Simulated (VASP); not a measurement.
# Ti (P6_3/mmc) in VASP: single point with PBE+D3(BJ)

Aim: the single point of Ti with PBE+D3(BJ).

Everything below comes from runs of VASP 6.6.1. Logs are shortened: lines on timing, memory, paths and dates and some standing lists are left out, and cuts for length are marked.

### 1 The cell of the first run

It takes space group P6_3/mmc (No. 194, hexagonal). Conventional cell: a = 2.887 Å, b = 2.887 Å, c = 4.574 Å, α = 90.00°, β = 90.00°, γ = 120.00°. Ti (site symmetry -6m2) has 12 Ti at 2.83 to 2.89 Å within 3.7 Å.

### 2 Single point, PBE+D3(BJ)

INCAR

```
  PREC = Accurate
  ENCUT = 500
  EDIFF = 1E-6
  ISMEAR = 0
  SIGMA = 0.1
  LREAL = F
  LASPH = T
  NELM = 120
  ALGO = Normal
  ISIF = 2
  LWAVE = F
  LCHARG = F
  GGA = PE
  IVDW = 12
  NBANDS = 19
  GGA_COMPAT = F
```

KPOINTS

```
Automatic mesh
0
Gamma
  18 18 10
```

POSCAR

```
Ti
1.0
    2.8865881891      0.0000000000      0.0000000000
   -1.4432940945      2.4998587020      0.0000000000
    0.0000000000      0.0000000000      4.5742966498
Ti
2
Direct
    0.3333333333      0.6666666667      0.2500000000
    0.6666666667      0.3333333333      0.7500000000
```

Potentials or basis: VASP PAW PBE potentials, release 64 (Ti_sv).

The run is started by

```console
$ cat potpaw_PBE.64/Ti_sv/POTCAR > POTCAR
$ mpirun -np 1 vasp_std > vasp.out
```

OUTCAR:

```text
PREC = Accurate
   ENCUT = 500
   EDIFF = 1E-6
   ISMEAR = 0
   LREAL = F
   LASPH = T
   NELM = 120
   ISIF = 2
   GGA = PE
   IVDW = 12
 IVDW          = 12

 ion  position               nearest neighbor table
   1  0.333  0.667  0.250-   2 2.83   2 2.83   2 2.83   2 2.83   2 2.83   2 2.83
   2  0.667  0.333  0.750-   1 2.83   1 2.83   1 2.83   1 2.83   1 2.83   1 2.83

  LATTYP: Found a hexagonal cell.
 ALAT       =     2.8865881891
 C/A-ratio  =     1.5846724057

  Lattice vectors:

 A1 = (   2.8865881891,   0.0000000000,   0.0000000000)
 A2 = (  -1.4432940945,   2.4998587020,   0.0000000000)
 A3 = (   0.0000000000,   0.0000000000,   4.5742966498)

Analysis of symmetry for initial positions (statically):
=====================================================================
 Subroutine PRICEL returns:
 Original cell was already a primitive cell.

 Routine SETGRP: Setting up the symmetry group for a
 hexagonal supercell.

 Subroutine GETGRP returns: Found 24 space group operations
 (whereof 12 operations were pure point group operations)
 out of a pool of 24 trial point group operations.

The static configuration has the point symmetry D_3d.
 The point group associated with its full space group is D_6h.

Analysis of symmetry for dynamics (positions and initial velocities):
=====================================================================
 Subroutine PRICEL returns:
 Original cell was already a primitive cell.

 Routine SETGRP: Setting up the symmetry group for a
 hexagonal supercell.

 Subroutine GETGRP returns: Found 24 space group operations
 (whereof 12 operations were pure point group operations)
 out of a pool of 24 trial point group operations.

The dynamic configuration has the point symmetry D_3d.
 The point group associated with its full space group is D_6h.

 Subroutine INISYM returns: Found 24 space group operations
 (whereof 12 operations are pure point group operations),
 and found     1 'primitive' translations

----------------------------------------------------------------------------------------

                                     Primitive cell

  volume of cell :      33.0084

  direct lattice vectors                    reciprocal lattice vectors
     2.886588189  0.000000000  0.000000000     0.346429741  0.200011304  0.000000000
    -1.443294094  2.499858702  0.000000000     0.000000000  0.400022609  0.000000000
     0.000000000  0.000000000  4.574296650     0.000000000  0.000000000  0.218612844

  length of vectors
     2.886588189  2.886588189  4.574296650     0.400022609  0.400022609  0.218612844

  position of ions in fractional coordinates (direct lattice)
     0.333333333  0.666666667  0.250000000
     0.666666667  0.333333333  0.750000000

  ion indices of the primitive-cell ions
   primitive index   ion index
                 1           1
                 2           2

----------------------------------------------------------------------------------------

 KPOINTS: Automatic mesh

Automatic generation of k-mesh.
 Grid dimensions read from file:
 generate k-points for:   18   18   10

 Generating k-lattice:

  Cartesian coordinates                     Fractional coordinates (reciprocal lattice)
     0.019246097  0.011111739  0.000000000     0.055555556 -0.000000000  0.000000000
     0.000000000  0.022223478  0.000000000     0.000000000  0.055555556  0.000000000
     0.000000000  0.000000000  0.021861284     0.000000000  0.000000000  0.100000000

  Length of vectors
     0.022223478  0.022223478  0.021861284

  Shift w.r.t. Gamma in fractional coordinates (k-lattice)
     0.000000000  0.000000000  0.000000000

 Subroutine IBZKPT returns following result:
 ===========================================

 Found    222 irreducible k-points:

 Following reciprocal coordinates:
            Coordinates               Weight
  0.000000  0.000000  0.000000      1.000000
  0.055556 -0.000000  0.000000      6.000000
  0.111111 -0.000000  0.000000      6.000000
  0.166667 -0.000000  0.000000      6.000000
  0.222222  0.000000  0.000000      6.000000
  0.277778 -0.000000  0.000000      6.000000
[... 16 lines left out ...]
  0.333333  0.111111  0.000000     12.000000
  0.388889  0.111111  0.000000     12.000000
 [... further k-points ...]
   k-points           NKPTS =    222   k-points in BZ     NKDIM =    222   number of bands    NBANDS=     19
   number of dos      NEDOS =    301   number of ions     NIONS =      2
   total plane-waves  NPLWV =  20736
   dimension x,y,z NGX =    24 NGY =   24 NGZ =   36
   dimension x,y,z NGXF=    48 NGYF=   48 NGZF=   72
   ions per type =               2
   NGX,Y,Z   is equivalent  to a cutoff of  13.82, 13.82, 13.08 a.u.
   NGXF,Y,Z  is equivalent  to a cutoff of  27.64, 27.64, 26.17 a.u.
 SYSTEM =  unknown system
   PREC   = accura    normal or accurate (medium, high low for compatibility)
   ISTART =      0    job   : 0-new  1-cont  2-samecut
   ICHARG =      2    charge: 1-file 2-atom 10-const
   ISPIN  =      1    spin polarized calculation?
   LNONCOLLINEAR =      F non collinear calculations
   LSORBIT =      F    spin-orbit coupling
   LASPH  =      T    aspherical Exc in radial PAW
   ENCUT  =  500.0 eV  36.75 Ry    6.06 a.u.   5.26  5.26  8.34*2*pi/ulx,y,z
   NELM   =    120;   NELMIN=  2; NELMDL= -5     # of ELM steps
   EDIFF  = 0.1E-05   stopping-criterion for ELM
   LREAL  =      F    real-space projection
   EDIFFG = 0.1E-04   stopping-criterion for IOM
   NSW    =      0    number of steps for IOM
   IBRION =     -1    ionic relax: 0-MD 1-quasi-New 2-CG
   NFREE  =      0    steps in history (QN), initial steepest desc. (CG)
   ISIF   =      2    stress and relaxation
   ISYM   =      2    0-nonsym 1-usesym 2-fastsym
   POTIM  = 0.5000    time-step for ionic-motion
   TEBEG  =    0.0;   TEEND  =   0.0 temperature during run
   PSTRESS=    0.0 pullay stress
   NELECT =      24.0000    total number of electrons
   NUPDOWN=      -1.0000    fix difference up-down
   EMIN   =  10.00;   EMAX   =-10.00  energy-range for DOS
   EFERMI =   0.00;   METHOD = LEGACY
   ISMEAR =     0;   SIGMA  =   0.10  broadening in eV -4-tet -1-fermi 0-gaus
   EFERMI_NEDOS =   21; number of points for ismear=-14 and -15
   IALGO  =     38    algorithm
   IMIX   =      4    mixing-type and parameters
     AMIX     =   0.40;   BMIX     =  1.00
     AMIX_MAG =   1.60;   BMIX_MAG =  1.00
  volume/ion in A,a.u.               =      16.50       111.38
  Fermi-wavevector in a.u.,A,eV,Ry     =   1.472099  2.781864 29.484855  2.167076
  Thomas-Fermi vector in A             =   2.587155
   LORBIT       =      0    0 simple, 1 ext, 2 COOP (PROOUT), +10 PAW based schemes
   GGA     = PE    functional components
   LHFCALC =     F    Hartree Fock is set to
   AEXX    =    0.0000 exact exchange contribution
   IVDW    =    12    specifies the selected vdW correction
   LEPSILON=     F    determine dielectric tensor
   LRPA    =     F    only Hartree local field effects (RPA)
 non-spin polarized calculation
 Gauss-broadening in eV      SIGMA  =   0.10
  energy-cutoff  :      500.00
  volume of cell :       33.01
 maximum number of plane-waves:       849
 NGX is ok and might be reduce to    24

 number of electron      24.0000001 magnetization

 Free energy of the ion-electron system (eV)
  ---------------------------------------------------
  ext. energy  EPLUGINS =         0.00000000
  ---------------------------------------------------
  free energy    TOTEN  =       -15.64562113 eV

  energy without entropy =      -15.63668562  energy(sigma->0) =      -15.64115338

 E-fermi :   8.8968     XC(G=0): -11.7402

 val. band max:        8.8822658503   @ k =   0.3333   0.1667   0.4000
 cond. band min:       8.9000061938   @ k =   0.0556  -0.0000   0.5000
 fundamental gap:      0.0177403435
 Fermi energy:         8.8968318949

 k-point     1 :       0.0000    0.0000    0.0000
  band No.  band energies     occupation
      1     -47.8911      2.00000
      2     -47.7235      2.00000
      3     -24.5396      2.00000
      4     -23.7883      2.00000
      5     -23.7883      2.00000
      6     -23.7065      2.00000
[... 11 lines left out ...]
     18      10.6046      0.00000
     19      12.2385      0.00000

 k-point     2 :       0.0556   -0.0000    0.0000
  band No.  band energies     occupation
      1     -47.8874      2.00000
      2     -47.7220      2.00000
      3     -24.5315      2.00000
      4     -23.8049      2.00000
      5     -23.7939      2.00000
      6     -23.7098      2.00000
[... 11 lines left out ...]
     18      10.5512      0.00000
     19      12.2678      0.00000

 k-point     3 :       0.1111   -0.0000    0.0000
  band No.  band energies     occupation
      1     -47.8764      2.00000
      2     -47.7178      2.00000
      3     -24.5080      2.00000
      4     -23.8529      2.00000
      5     -23.8096      2.00000
      6     -23.7383      2.00000
[... 11 lines left out ...]
     18      10.4552      0.00000
     19      12.3413      0.00000

 k-point     4 :       0.1667   -0.0000    0.0000
  band No.  band energies     occupation
      1     -47.8594      2.00000
      2     -47.7116      2.00000
      3     -24.4703      2.00000
      4     -23.9269      2.00000
      5     -23.8331      2.00000
      6     -23.8126      2.00000
[... 407 lines left out ...]
     18      12.3531      0.00000
     19      12.5620      0.00000

 k-point    23 :       0.3333    0.1111    0.0000
  band No.  band energies     occupation
      1     -47.7622      2.00000
      2     -47.6910      2.00000
      3     -24.2683      2.00000
      4     -24.2266      2.00000
      5     -24.1443      2.00000
      6     -23.9623      2.00000
[... 11 lines left out ...]
     18      12.5843      0.00000
     19      12.8734      0.00000

 k-point    24 :       0.3889    0.1111    0.0000
  band No.  band energies     occupation
      1     -47.7468      2.00000
      2     -47.6919      2.00000
      3     -24.3139      2.00000
      4     -24.1795      2.00000
      5     -24.1745      2.00000
      6     -23.9842      2.00000
[... 11 lines left out ...]
     18      12.5967      0.00000
     19      13.3964      0.00000

 [... further k-points ...]

------------------------ aborting loop because EDIFF is reached ----------------------------------------

 Edisp (eV)   -1.26907

 E8    (eV) :    -0.6027

  FORCE on cell =-STRESS in cart. coord.  units (eV):
  Direction    XX          YY          ZZ          XY          YZ          ZX
  --------------------------------------------------------------------------------------
  -------------------------------------------------------------------------------------
  Total      -0.07212    -0.07212    -0.07707    -0.00000     0.00000     0.00000
  in kB      -3.50072    -3.50072    -3.74099    -0.00000     0.00000     0.00000
  external pressure =       -3.58 kB  Pullay stress =        0.00 kB

 VOLUME and BASIS-vectors are now :
 -----------------------------------------------------------------------------
  energy-cutoff  :      500.00
  volume of cell :       33.01
      direct lattice vectors                 reciprocal lattice vectors
     2.886588189  0.000000000  0.000000000     0.346429741  0.200011304  0.000000000
    -1.443294094  2.499858702  0.000000000     0.000000000  0.400022609  0.000000000
     0.000000000  0.000000000  4.574296650     0.000000000  0.000000000  0.218612844

 POSITION                                       TOTAL-FORCE (eV/Angst)
 -----------------------------------------------------------------------------------
     -0.00000      1.66657      1.14357        -0.000000      0.000000      0.000000
      1.44329      0.83329      3.43072         0.000000     -0.000000      0.000000
 -----------------------------------------------------------------------------------
    total drift:                               -0.000000      0.000000     -0.000000

  FREE ENERGIE OF THE ION-ELECTRON SYSTEM (eV)
  ---------------------------------------------------
  free  energy   TOTEN  =       -16.9146943906 eV

  energy  without entropy=      -16.9057588832  energy(sigma->0) =      -16.91022664
```

It took 1.9 min on 1 thread of Intel Xeon (Emerald Rapids), shared host; peak memory 0.24 GiB.

What came out:

| Quantity | Value |
| --- | --- |
| Free energy | -16.9147 eV |
| Pressure | -0.4 GPa |
| Band gap on the k mesh | zero (bands 12 and 13 overlap by 1.13 eV) |
| Dispersion energy per atom | -0.635 eV |
